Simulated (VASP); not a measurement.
The system is Pb.

```xyz
1
Lattice="-1.9797 1.9797 1.9797 1.9797 -1.9797 1.9797 1.9797 1.9797 -1.9797" Properties=species:S:1:pos:R:3 pbc="T T T"
Pb    0.0000    0.0000    0.0000
```

This isn't the form of Pb at room conditions, which is fcc.

* Program: VASP 6.6.1
* Task: relaxation of cell and atoms
* Functional: PBEsol
* Potentials or basis: VASP PAW PBE potentials, release 64 (Pb_d)
* Cutoff: 500 eV
* k mesh: 12 × 12 × 12
* Occupations: methfessel-paxton, width 0.15 eV
* Spin: no spin polarisation

At the start: pressure -1.6 GPa; volume 31.03 Å³/atom.

Question: Where does the relaxation end?

Answer: Over 3 steps the energy falls by 5.7 meV/atom and the volume is 29.90 Å³/atom (-3.6 %); space group Im-3m (No. 229, to 0.1 Å) before and after.

The path:
| step | energy change (eV) | largest force (eV/Å) | pressure (GPa) | volume (Å³) |
| --- | --- | --- | --- | --- |
| 1 | 0.0000 | 0.0000 | -1.55 | 31.03 |
| 2 | -0.0055 | 0.0000 | 0.32 | 29.70 |
| 3 | -0.0057 | 0.0000 | 0.00 | 29.90 |

Final structure:
```
Pb
1.0
    -1.95528    1.95528    1.95528
     1.95528   -1.95528    1.95528
     1.95528    1.95528   -1.95528
Pb
1
Direct
  0.00000 0.00000 0.00000
```

Caveat: the PAW data sets were made with another functional, which shifts forces and pressure a little.

The PBEsol cell relaxation behind this took 30 s of wall time on one MPI rank of Intel Xeon 8481C. The command was `mpirun -np 1 vasp_std > vasp.out`. The host was shared, so the time is rough.
